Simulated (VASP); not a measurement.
## CaB6: single point with PBE

Crystal: CaB6.

```
Ca B
1.0
     4.14773    0.00000    0.00000
     0.00000    4.14773    0.00000
     0.00000    0.00000    4.14773
Ca B
1 6
Cartesian
  2.0739 2.0739 2.0739
  0.0000 0.0000 1.2369
  0.0000 0.0000 2.9109
  1.2369 0.0000 0.0000
  2.9109 0.0000 0.0000
  0.0000 1.2369 0.0000
  0.0000 2.9109 0.0000
```

* Program: VASP 6.6.1
* Task: single point
* Functional: PBE
* Potentials or basis: VASP PAW PBE potentials, release 64 (Ca_sv, B)
* Cutoff: 520 eV
* k mesh: 8 × 8 × 8
* Occupations: gaussian, width 0.01 eV
* Spin: no spin polarisation
* Dipole correction: no
* Further INCAR settings: ALGO = Normal; EDIFF = 1e-07; NBANDS = 23

- Pressure: 0.1 GPa
- Largest force: 0.017 eV/Å
- Band gap on the k mesh: 0.07 eV (least direct gap 0.14 eV)

Forces in eV/Å, atoms in the order of the input:
```
Ca   0.000  0.000  0.000
B    0.000  0.000  0.017
B    0.000  0.000 -0.017
B    0.017  0.000  0.000
B   -0.017  0.000  0.000
B    0.000  0.017  0.000
B    0.000 -0.017  0.000
```

Levels at points of the mesh, in eV from the valence-band top:
| k point | band 10 | band 11 | band 12 | band 13 | band 14 | band 15 | band 16 | band 17 | band 18 | band 19 |
| --- | --- | --- | --- | --- | --- | --- | --- | --- | --- | --- |
| (0.00, 0.00, 0.00) | -5.30 | -5.30 | -0.32 | -0.32 | -0.32 | 2.83 | 2.83 | 2.83 | 3.36 | 3.36 |
| (0.50, 0.00, 0.00) | -4.91 | -2.38 | -2.38 | -1.78 | -0.08 | 0.07 | 3.19 | 3.19 | 3.79 | 3.84 |
| (0.50, 0.50, 0.00) | -4.94 | -2.69 | -2.69 | -1.47 | -1.47 | 3.07 | 3.07 | 4.04 | 4.34 | 4.36 |
| (0.50, 0.50, 0.50) | -4.35 | -4.35 | -1.08 | -1.08 | -1.08 | 4.25 | 4.73 | 4.73 | 4.82 | 4.82 |

It took 24 s on 1 thread of Intel(R) Xeon(R) 6975P-C (Granite Rapids) (shared host), peak memory 0.2 GiB.

A k mesh can miss the band edges.
